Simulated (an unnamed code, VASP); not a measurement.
Two plane-wave programs on YCuBP

```
CELL_PARAMETERS angstrom
4.09635 0.00000 0.00000
0.00000 4.09635 0.00000
0.00000 0.00000 4.72428
ATOMIC_POSITIONS crystal
Y 0.00000 0.00000 0.50000
Cu 0.00000 0.00000 0.00000
B 0.50000 0.50000 0.00000
P 0.50000 0.50000 0.50000
```

Alike in both runs: task single point; functional PBE; k mesh 4 × 4 × 4; occupations gaussian, width 0.1 eV; no spin polarisation.

|  | VASP | unnamed code |
| --- | --- | --- |
| version | VASP 6.6.1 | unnamed code |
| potentials or method | VASP PAW PBE potentials, release 64 (Y_sv, Cu, B, P) | scalar-relativistic, plane waves, PAW |
| plane-wave cutoff (eV) | 520 | 420 |
| valence electrons in the cell | 30 | 38 |

|  | VASP | unnamed code | unnamed code less VASP |
| --- | --- | --- | --- |
| gap on the k mesh at the Fermi level (eV) | none | none | - |
| pressure (GPa) | -2.2 | -2.3 | -0.07 |
| traceless stress, the component that is largest in VASP (GPa) | 18.29 | 18.07 | -0.218 |

A gap of «none» marks a metal or a gap that the smearing closes. VASP's potentials hold 30 valence electrons a cell and the unnamed code's 38, so a difference there can come from the potentials and not from the codes.

The k mesh is coarse, so the values compare programs but aren't converged.

Cost of the runs:

|  | VASP | unnamed code |
| --- | --- | --- |
| wall time | not given | 3.1 s |
| run on | 1 core | 1 thread |
| processor | virtual AMD Turin | Arm Neoverse V1 |
| launch command | `mpirun -np 1 vasp_std > vasp.out` | `dft run input.yaml --threads 1 --pin off --max-ram 2048MiB --backend cpu --events-out ev --progress --plain --runs-dir out` |

Each run was timed once on a shared host, so it is rough. A time includes anything else that the run computed. The unnamed code was a development build.
